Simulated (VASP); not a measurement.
# SnO: single point with r2SCAN

SnO:

```xyz
4
Lattice="3.6409 0.0000 0.0000 0.0000 3.6409 0.0000 0.0000 0.0000 4.9056" Properties=species:S:1:pos:R:3 pbc="T T T"
Sn    0.0000    1.8204    1.1978
Sn    1.8204    0.0000    3.7078
O     1.8204    1.8204    0.0000
O     0.0000    0.0000    0.0000
```

This cell differs from its parent crystal: epitaxial xy strain -4.0%.

| Quantity | Value |
| --- | --- |
| Program | VASP 6.6.1 |
| Task | single point |
| Functional | r2SCAN |
| Potentials or basis | VASP PAW PBE potentials, release 64 (Sn_d, O) |
| Cutoff | 520 eV |
| k mesh | 6 × 6 × 6 |
| Occupations | fermi-dirac, width 0.02 eV |
| Spin | non-collinear spin, zero start, spin-orbit coupling |
| Starting moments | [[0.0, 0.0, 0.0], [0.0, 0.0, 0.0], [0.0, 0.0, 0.0], [0.0, 0.0, 0.0]] μB |
| Dipole correction | no |
| Further INCAR settings | ALGO = Normal; EDIFF = 1e-06; NBANDS = 54 |

```json
{"Pressure": "8.0 GPa", "Largest force": "0.147 eV/Å", "Net moment": "0.00 μB per cell", "Valence electrons inside the program's atomic spheres": "Sn 12.19; O 5.09"}
```

Forces on the atoms (eV/Å):
```
Sn   0.000  0.000  0.147
Sn   0.000  0.000 -0.147
O    0.000  0.000  0.000
O    0.000  0.000  0.000
```

Stress tensor (GPa, compression positive):
```
11.05  0.00  0.00
 0.00 11.05  0.00
 0.00  0.00  1.95
```

Moments on the atoms (μB; x, y, z):
```
Sn  0.00 0.00 0.00
Sn  0.00 0.00 0.00
O   0.00 0.00 0.00
O   0.00 0.00 0.00
```

Wall time 15 min on 1 thread of AMD EPYC 9R45 96-Core Processor (Zen 5), with other jobs on the host, peak memory 0.42 GiB.

Caveat: the cell differs from its parent crystal (epitaxial xy strain -4.0%); the stress differs along the axes, from 2 to 11 GPa; the PAW data sets were made with another functional, which shifts forces and pressure a little.
